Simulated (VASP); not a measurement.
# Y (P2_1/m) in VASP: single point with PBEsol

Aim: the single point of Y with PBEsol.

All numbers are computed with VASP 6.6.1; they aren't measurements. Logs are shortened: lines on timing, memory, paths and dates and some standing lists are left out, and cuts for length are marked.

### Step 1. The cell of the first run

It takes space group P2_1/m (No. 11, monoclinic). The conventional cell has a = 3.651 Å, b = 5.747 Å, c = 3.651 Å, α = 90.00°, β = 120.00°, γ = 90.00°. Y (site symmetry m) has 12 Y at 3.45 to 3.65 Å within 4.5 Å.

### Step 2. Single point, PBEsol (atom 1 (Y) moved by (-0.200, +0.000) A along [1 1 0] and z)

File INCAR:

```
SYSTEM = Y
PREC = Accurate ; ENCUT = 520
EDIFF = 1E-6 ; ISMEAR = 0
SIGMA = 0.15 ; LREAL = .False.
LASPH = .True. ; NELM = 60
ALGO = Fast ; ISIF = 2
LWAVE = .False. ; LCHARG = .False.
GGA = PS ; NBANDS = 18
```

File KPOINTS:

```
regular mesh
0
Gamma
  18 18 8
  0 0 0
```

File POSCAR:

```
Y
1.0
    3.6514992371      0.0000000000      0.0000000000
   -1.8257496185      3.1622911012      0.0000000000
    0.0000000000      0.0000000000      5.7474000000
Y
2
Direct
    0.2722430798      0.6219454972      0.2500000000
    0.6666666667      0.3333333333      0.7500000000
```

Potentials or basis: VASP PAW PBE potentials, release 64 (Y_sv).

Command:

```bash
$ cat potpaw_PBE.64/Y_sv/POTCAR > POTCAR
$ mpirun -np 1 vasp_std > vasp.out
```

OUTCAR:

```text
SYSTEM = Y
   PREC = Accurate
   ENCUT = 520
   EDIFF = 1E-6
   ISMEAR = 0
   LREAL = .False.
   LASPH = .True.
   NELM = 60
   ISIF = 2
   GGA = PS

 ion  position               nearest neighbor table
   1  0.272  0.622  0.250-   2 3.45   2 3.45   2 3.60   2 3.60   2 3.65   2 3.65
   2  0.667  0.333  0.750-   1 3.45   1 3.45   1 3.60   1 3.60   1 3.65   1 3.65

  LATTYP: Found a hexagonal cell.
 ALAT       =     3.6514992371
 C/A-ratio  =     1.5739836234

  Lattice vectors:

 A1 = (   3.6514992371,   0.0000000000,   0.0000000000)
 A2 = (  -1.8257496185,   3.1622911012,   0.0000000000)
 A3 = (   0.0000000000,   0.0000000000,   5.7474000000)

Analysis of symmetry for initial positions (statically):
=====================================================================
 Subroutine PRICEL returns:
 Original cell was already a primitive cell.

 Routine SETGRP: Setting up the symmetry group for a
 hexagonal supercell.

 Subroutine GETGRP returns: Found  4 space group operations
 (whereof  1 operations were pure point group operations)
 out of a pool of 24 trial point group operations.

The static configuration has the point symmetry C_1 .
 The point group associated with its full space group is C_2h.

Analysis of symmetry for dynamics (positions and initial velocities):
=====================================================================
 Subroutine PRICEL returns:
 Original cell was already a primitive cell.

 Routine SETGRP: Setting up the symmetry group for a
 hexagonal supercell.

 Subroutine GETGRP returns: Found  4 space group operations
 (whereof  1 operations were pure point group operations)
 out of a pool of 24 trial point group operations.

The dynamic configuration has the point symmetry C_1 .
 The point group associated with its full space group is C_2h.

 Subroutine INISYM returns: Found  4 space group operations
 (whereof  1 operations are pure point group operations),
 and found     1 'primitive' translations

----------------------------------------------------------------------------------------

                                     Primitive cell

  volume of cell :      66.3658

  direct lattice vectors                    reciprocal lattice vectors
     3.651499237  0.000000000  0.000000000     0.273860115  0.158113211  0.000000000
    -1.825749618  3.162291101  0.000000000     0.000000000  0.316226422  0.000000000
     0.000000000  0.000000000  5.747400000     0.000000000  0.000000000  0.173991718

  length of vectors
     3.651499237  3.651499237  5.747400000     0.316226422  0.316226422  0.173991718

  position of ions in fractional coordinates (direct lattice)
     0.272243080  0.621945497  0.250000000
     0.666666667  0.333333333  0.750000000

  ion indices of the primitive-cell ions
   primitive index   ion index
                 1           1
                 2           2

----------------------------------------------------------------------------------------

 KPOINTS: regular mesh

Automatic generation of k-mesh.
 Grid dimensions read from file:
 generate k-points for:   18   18    8

 Generating k-lattice:

  Cartesian coordinates                     Fractional coordinates (reciprocal lattice)
     0.015214451  0.008784067  0.000000000     0.055555556  0.000000000  0.000000000
     0.000000000  0.017568135  0.000000000     0.000000000  0.055555556  0.000000000
     0.000000000  0.000000000  0.021748965     0.000000000  0.000000000  0.125000000

  Length of vectors
     0.017568135  0.017568135  0.021748965

  Shift w.r.t. Gamma in fractional coordinates (k-lattice)
     0.000000000  0.000000000  0.000000000

 Subroutine IBZKPT returns following result:
 ===========================================

 Found    820 irreducible k-points:

 Following reciprocal coordinates:
            Coordinates               Weight
  0.000000  0.000000  0.000000      1.000000
  0.055556 -0.000000  0.000000      2.000000
  0.000000  0.055556  0.000000      2.000000
 -0.055556  0.055556  0.000000      2.000000
  0.111111 -0.000000  0.000000      2.000000
  0.000000  0.111111  0.000000      2.000000
[... 16 lines left out ...]
  0.444444  0.000000  0.000000      2.000000
  0.000000  0.444444  0.000000      2.000000
 [... further k-points ...]
   k-points           NKPTS =    820   k-points in BZ     NKDIM =    820   number of bands    NBANDS=     18
   number of dos      NEDOS =    301   number of ions     NIONS =      2
   total plane-waves  NPLWV =  37632
   dimension x,y,z NGX =    28 NGY =   28 NGZ =   48
   dimension x,y,z NGXF=    56 NGYF=   56 NGZF=   96
   ions per type =               2
   NGX,Y,Z   is equivalent  to a cutoff of  12.75, 12.75, 13.88 a.u.
   NGXF,Y,Z  is equivalent  to a cutoff of  25.50, 25.50, 27.77 a.u.
 SYSTEM =  Y
   PREC   = accura    normal or accurate (medium, high low for compatibility)
   ISTART =      0    job   : 0-new  1-cont  2-samecut
   ICHARG =      2    charge: 1-file 2-atom 10-const
   ISPIN  =      1    spin polarized calculation?
   LNONCOLLINEAR =      F non collinear calculations
   LSORBIT =      F    spin-orbit coupling
   LASPH  =      T    aspherical Exc in radial PAW
   ENCUT  =  520.0 eV  38.22 Ry    6.18 a.u.   6.79  6.79 10.69*2*pi/ulx,y,z
   NELM   =     60;   NELMIN=  2; NELMDL= -5     # of ELM steps
   EDIFF  = 0.1E-05   stopping-criterion for ELM
   LREAL  =      F    real-space projection
   EDIFFG = 0.1E-04   stopping-criterion for IOM
   NSW    =      0    number of steps for IOM
   IBRION =     -1    ionic relax: 0-MD 1-quasi-New 2-CG
   NFREE  =      0    steps in history (QN), initial steepest desc. (CG)
   ISIF   =      2    stress and relaxation
   ISYM   =      2    0-nonsym 1-usesym 2-fastsym
   POTIM  = 0.5000    time-step for ionic-motion
   TEBEG  =    0.0;   TEEND  =   0.0 temperature during run
   PSTRESS=    0.0 pullay stress
   NELECT =      22.0000    total number of electrons
   NUPDOWN=      -1.0000    fix difference up-down
   EMIN   =  10.00;   EMAX   =-10.00  energy-range for DOS
   EFERMI =   0.00;   METHOD = LEGACY
   ISMEAR =     0;   SIGMA  =   0.15  broadening in eV -4-tet -1-fermi 0-gaus
   EFERMI_NEDOS =   21; number of points for ismear=-14 and -15
   IALGO  =     68    algorithm
   IMIX   =      4    mixing-type and parameters
     AMIX     =   0.40;   BMIX     =  1.00
     AMIX_MAG =   1.60;   BMIX_MAG =  1.00
  volume/ion in A,a.u.               =      33.18       223.93
  Fermi-wavevector in a.u.,A,eV,Ry     =   1.133011  2.141081 17.465997  1.283715
  Thomas-Fermi vector in A             =   2.269713
   LORBIT       =      0    0 simple, 1 ext, 2 COOP (PROOUT), +10 PAW based schemes
   GGA     = PS    functional components
   LHFCALC =     F    Hartree Fock is set to
   AEXX    =    0.0000 exact exchange contribution
   IVDW    =     0    specifies the selected vdW correction
   LEPSILON=     F    determine dielectric tensor
   LRPA    =     F    only Hartree local field effects (RPA)
 non-spin polarized calculation
 RMM-DIIS sequential band-by-band and
 Gauss-broadening in eV      SIGMA  =   0.15
  energy-cutoff  :      520.00
  volume of cell :       66.37
 maximum number of plane-waves:      1818
   NGX = 13   NGY = 13   NGZ = 21

 number of electron      22.0000001 magnetization

 Free energy of the ion-electron system (eV)
  ---------------------------------------------------
  ext. energy  EPLUGINS =         0.00000000
  ---------------------------------------------------
  free energy    TOTEN  =       -13.60559582 eV

  energy without entropy =      -13.55879365  energy(sigma->0) =      -13.58219474

 E-fermi :   2.8306     XC(G=0):  -9.4930

 val. band max:        2.8297788673   @ k =  -0.1667   0.3333   0.3750
 cond. band min:       2.8309860004   @ k =   0.3889  -0.1667  -0.3750
 fundamental gap:      0.0012071331
 Fermi energy:         2.8305601090

 k-point     1 :       0.0000    0.0000    0.0000
  band No.  band energies     occupation
      1     -39.7914      2.00000
      2     -39.7193      2.00000
      3     -20.0857      2.00000
      4     -19.6292      2.00000
      5     -19.5888      2.00000
      6     -19.5371      2.00000
[... 10 lines left out ...]
     17       5.4000      0.00000
     18       5.9369      0.00000

 k-point     2 :       0.0556   -0.0000    0.0000
  band No.  band energies     occupation
      1     -39.7898      2.00000
      2     -39.7188      2.00000
      3     -20.0798      2.00000
      4     -19.6398      2.00000
      5     -19.5937      2.00000
      6     -19.5380      2.00000
[... 10 lines left out ...]
     17       5.3702      0.00000
     18       5.8357      0.00000

 k-point     3 :       0.0000    0.0556    0.0000
  band No.  band energies     occupation
      1     -39.7899      2.00000
      2     -39.7187      2.00000
      3     -20.0808      2.00000
      4     -19.6338      2.00000
      5     -19.5992      2.00000
      6     -19.5472      2.00000
[... 10 lines left out ...]
     17       5.4350      0.00000
     18       5.8276      0.00000

 k-point     4 :      -0.0556    0.0556    0.0000
  band No.  band energies     occupation
      1     -39.7899      2.00000
      2     -39.7187      2.00000
      3     -20.0805      2.00000
      4     -19.6358      2.00000
      5     -19.5970      2.00000
      6     -19.5457      2.00000
[... 375 lines left out ...]
      4     -19.8991      2.00000
      5     -19.8416      2.00000
      6     -19.7103      2.00000
[... 10 lines left out ...]
     17       7.2008      0.00000
     18       7.5185      0.00000

 k-point    23 :       0.4444    0.0000    0.0000
  band No.  band energies     occupation
      1     -39.7286      2.00000
      2     -39.7157      2.00000
      3     -19.9682      2.00000
      4     -19.8827      2.00000
      5     -19.7972      2.00000
      6     -19.7119      2.00000
[... 10 lines left out ...]
     17       7.9356      0.00000
     18       8.0044      0.00000

 k-point    24 :       0.0000    0.4444    0.0000
  band No.  band energies     occupation
      1     -39.7416      2.00000
      2     -39.7028      2.00000
      3     -19.9690      2.00000
      4     -19.8961      2.00000
      5     -19.8631      2.00000
      6     -19.7270      2.00000
[... 10 lines left out ...]
     17       7.7473      0.00000
     18       7.8844      0.00000

 [... further k-points ...]

------------------------ aborting loop because EDIFF is reached ----------------------------------------

  FORCE on cell =-STRESS in cart. coord.  units (eV):
  Direction    XX          YY          ZZ          XY          YZ          ZX
  --------------------------------------------------------------------------------------
  -------------------------------------------------------------------------------------
  Total       -0.7524778     -1.0917657     -1.0701522      0.1605618      0.0000000      0.0000000
  in kB      -18.1660189    -26.3569746    -25.8351899      3.8762192      0.0000000      0.0000000
  external PRESSURE =     -23.4527278 kB  Pullay stress =       0.0000000 kB

 VOLUME and BASIS-vectors are now :
 -----------------------------------------------------------------------------
  energy-cutoff  :      520.00
  volume of cell :       66.37
      direct lattice vectors                 reciprocal lattice vectors
     3.651499237  0.000000000  0.000000000     0.273860115  0.158113211  0.000000000
    -1.825749618  3.162291101  0.000000000     0.000000000  0.316226422  0.000000000
     0.000000000  0.000000000  5.747400000     0.000000000  0.000000000  0.173991718

 POSITION                                       TOTAL-FORCE (eV/Angst)
 -----------------------------------------------------------------------------------
     -0.14142      1.96677      1.43685         0.180518      0.161429      0.000000
      1.82575      1.05410      4.31055        -0.180518     -0.161429     -0.000000
 -----------------------------------------------------------------------------------
    total drift:                               -0.000001      0.000001      0.000000

  FREE ENERGIE OF THE ION-ELECTRON SYSTEM (eV)
  ---------------------------------------------------
  free  energy   TOTEN  =       -13.6055958236 eV

  energy  without entropy=      -13.5587936504  energy(sigma->0) =      -13.58219474
```

Run time: 26 min. Hardware: 1 thread of Intel Xeon 8259CL, shared host; peak memory 0.93 GiB.

What came out:

| Quantity | Value |
| --- | --- |
| Free energy | -13.6056 eV |
| Pressure | -2.3 GPa |
| Largest force | 0.242 eV/Å |
| Band gap on the k mesh | zero (bands 11 and 12 overlap by 1.38 eV) |

Forces in eV/Å, atoms in the order of the input:
```
Y    0.181  0.161  0.000
Y   -0.181 -0.161  0.000
```

Levels at points of the mesh, in eV from the Fermi level:
```csv
k point,band 7,band 8,band 9,band 10,band 11,band 12,band 13,band 14,band 15,band 16
"(0.00, 0.00, 0.00)",-22.34,-22.32,-4.68,-1.85,0.86,1.68,1.83,1.84,2.22,2.51
"(0.50, 0.00, 0.00)",-22.55,-22.41,-1.51,-1.20,-0.57,-0.11,0.94,1.54,1.84,4.90
"(0.00, 0.50, 0.00)",-22.42,-22.41,-1.78,-1.14,-0.94,-0.07,1.44,1.71,2.11,5.07
"(0.50, 0.50, 0.00)",-22.45,-22.41,-1.71,-1.14,-0.85,-0.08,1.45,1.55,1.99,5.01
"(0.00, 0.00, 0.50)",-22.39,-22.39,-3.26,-3.26,0.92,0.92,1.61,1.61,1.76,1.76
"(0.50, 0.00, 0.50)",-22.45,-22.45,-1.70,-1.70,0.17,0.17,1.26,1.26,2.79,2.79
"(0.00, 0.50, 0.50)",-22.46,-22.46,-1.58,-1.58,-0.05,-0.05,1.42,1.42,2.80,2.80
"(0.50, 0.50, 0.50)",-22.45,-22.45,-1.62,-1.62,0.00,0.00,1.36,1.36,2.85,2.85
```

Caveat: the cell differs from its parent crystal (atom 1 (Y) moved by (-0.200, +0.000) A along [1 1 0] and z); the PAW data sets were made with another functional, which shifts forces and pressure a little.
